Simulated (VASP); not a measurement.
MgAg2SnSe4, 8 atoms in the cell. It takes space group I-4 (No. 82, tetragonal). The conventional cell has a = 6.206 Å, b = 6.206 Å, c = 12.061 Å, α = 90.00°, β = 90.00°, γ = 90.00°. Ag (site symmetry -4) has 4 Se at 2.71 Å within 3.6 Å. Within 3.5 Å of Ag (site symmetry -4) lie 4 Se at 2.69 Å. Mg (site symmetry -4) has 4 Se at 2.63 Å within 3.5 Å. Sn (site symmetry -4) has 4 Se at 2.62 Å within 3.5 Å. Se (site symmetry 1) has 1 Sn at 2.62 Å and 1 Mg at 2.63 Å and 2 Ag at 2.69 to 2.71 Å within 3.5 Å. 

```yaml
Program: VASP 6.6.1
Task: single point
Functional: PBE
Potentials_or_basis: VASP PAW PBE potentials, release 64 (Ag, Mg, Sn_d, Se)
Cutoff: 520 eV
k_mesh: 6 × 6 × 6
Occupations: gaussian, width 0.01 eV
Spin: no spin polarisation
Dipole_correction: no
Further_INCAR_settings: ALGO = Normal; EDIFF = 1e-06; NBANDS = 41
```

Potentials or basis: VASP PAW PBE potentials, release 64 (Ag, Mg, Sn_d, Se).

Run with:

```bash
$ cat potpaw_PBE.64/Ag/POTCAR potpaw_PBE.64/Mg/POTCAR potpaw_PBE.64/Sn_d/POTCAR potpaw_PBE.64/Se/POTCAR > POTCAR
$ mpirun -np 1 vasp_std > vasp.out
```

Hardware: 1 thread of Intel(R) Xeon(R) Platinum 8488C (Sapphire Rapids) (shared host).

Q: How long does it take, and how much memory?

A: Wall time 7.3 min on 1 thread of Intel(R) Xeon(R) Platinum 8488C (Sapphire Rapids) (shared host), peak memory 0.67 GiB. Counts: scf iterations 14, k points 36.
